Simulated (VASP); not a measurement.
# BiP: relaxation of shape and atoms at fixed volume with PBE

Crystal: BiP.

```xyz
4
Lattice="4.0227 0.0000 0.0000 -2.0114 3.4838 0.0000 0.0000 0.0000 7.1680" Properties=species:S:1:pos:R:3 pbc="T T T"
Bi    0.0000    0.0000    0.0000
Bi    0.0000    0.0000    3.5840
P     0.0000    2.3225    1.7920
P     2.0114    1.1613    5.3760
```

```
Program                : VASP 6.6.1
Task                   : relaxation of shape and atoms at fixed volume
Functional             : PBE
Potentials or basis    : VASP PAW PBE potentials, release 64 (Bi_d, P)
Cutoff                 : 600 eV
k mesh                 : 10 × 10 × 6
Occupations            : gaussian, width 0.05 eV
Spin                   : no spin polarisation
Dipole correction      : no
Further INCAR settings : ALGO = Normal; EDIFF = 1e-06; IBRION = 2; EDIFFG = -0.01; NSW = 60; ISIF = 4
```

| Property | Result |
| --- | --- |
| Energy gained by relaxing | 0.1 meV/atom |
| Ionic steps | 3 |
| Pressure after relaxing | 1.3 GPa |
| Band gap on the k mesh | zero (bands 20 and 21 overlap by 1.02 eV) |

Step by step:
| step | energy change (eV) | largest force (eV/Å) | pressure (GPa) | volume (Å³) |
| --- | --- | --- | --- | --- |
| 1 | 0.0000 | 0.0000 | 1.44 | 100.45 |
| 2 | -0.0004 | 0.0000 | 1.37 | 100.45 |
| 3 | -0.0005 | 0.0000 | 1.34 | 100.45 |

Final structure:
```
CELL_PARAMETERS angstrom
4.01521 0.00000 0.00000
-2.00760 3.47727 0.00000
0.00000 0.00000 7.19487
ATOMIC_POSITIONS crystal
Bi 0.00000 0.00000 0.00000
Bi 0.00000 0.00000 0.50000
P 0.33333 0.66667 0.25000
P 0.66667 0.33333 0.75000
```

Levels at points of the mesh, in eV from the Fermi level:
| k point | band 16 | band 17 | band 18 | band 19 | band 20 | band 21 | band 22 | band 23 | band 24 |
| --- | --- | --- | --- | --- | --- | --- | --- | --- | --- |
| (0.00, 0.00, 0.00) | -1.63 | -1.63 | -0.57 | -0.57 | 0.06 | 0.86 | 1.79 | 1.79 | 2.44 |
| (0.50, 0.00, 0.00) | -5.00 | -3.32 | -0.86 | -0.83 | -0.77 | -0.16 | 0.16 | 1.40 | 3.82 |
| (0.00, 0.00, 0.50) | -1.23 | -1.15 | -1.15 | -1.15 | -1.15 | 2.03 | 2.03 | 2.03 | 2.03 |
| (0.50, 0.00, 0.50) | -3.85 | -3.01 | -3.01 | -2.56 | -2.56 | 1.78 | 1.78 | 2.90 | 2.90 |

It took 110 s on 1 thread of Intel(R) Xeon(R) 6975P-C (Granite Rapids) (shared host), peak memory 0.32 GiB.

Caveat: spin-orbit coupling is left out, which moves the levels of the heavy elements.
